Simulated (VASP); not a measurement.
ScSi2:

```
Sc Si
1.0
     3.66000    0.00000    0.00000
    -1.83000    3.16965    0.00000
     0.00000    0.00000    3.87000
Sc Si
1 2
Cartesian
  0.0000 0.0000 0.0000
  0.0000 2.1131 1.9350
  1.8300 1.0566 1.9350
```

```yaml
Program: VASP 6.6.1
Task: relaxation of cell and atoms
Functional: PBE
Potentials_or_basis: VASP PAW PBE potentials, release 64 (Sc_sv, Si)
Cutoff: 500 eV
k_mesh: 6 × 6 × 4
Occupations: gaussian, width 0.1 eV
Spin: no spin polarisation
```

At the start: pressure 24.8 GPa; volume 14.97 Å³/atom.

Q: Where does the relaxation end?

A: Over 12 steps the energy falls by 271.4 meV/atom and the volume is 16.93 Å³/atom (+13.1 %); space group P6/mmm (No. 191, to 0.1 Å) before and after.

The path:
```tsv
step	energy change (eV)	largest force (eV/Å)	pressure (GPa)	volume (Å³)
1	0.0000	0.0000	24.83	44.90
2	-0.3633	0.0000	-11.78	61.23
3	-0.7685	0.0000	-2.19	53.03
4	-0.7689	0.0000	-1.84	52.86
5	-0.7688	0.0000	-1.50	52.69
6	-0.7974	0.0000	-0.39	51.60
7	-0.8036	0.0000	0.40	51.00
8	-0.8059	0.0000	2.33	49.77
9	-0.8068	0.0000	1.41	50.34
10	-0.8070	0.0000	1.67	50.18
11	-0.8115	0.0000	-0.82	51.13
12	-0.8141	0.0000	0.05	50.79
```

Final structure:
```
Sc Si
1.0
     4.02047    0.00000    0.00000
    -2.01024    3.48183    0.00000
     0.00000    0.00000    3.62833
Sc Si
1 2
Cartesian
  0.0000 0.0000 0.0000
  0.0000 2.3212 1.8142
  2.0102 1.1606 1.8142
```

Caveat: the k points lie up to 0.43 Å⁻¹ apart in the final cell, too coarse for converged energies and pressures of a metal; an odd number of electrons without spin polarisation forces a metal; a magnetic or distorted state may lie lower.

Run time: the PBE cell relaxation behind this (3 atoms in its input) took 3.1 min (wall time) on one MPI rank of Intel Xeon 8259CL. Command: `mpirun -np 1 vasp_std > vasp.out`. The host was shared with other jobs, which can slow a run.
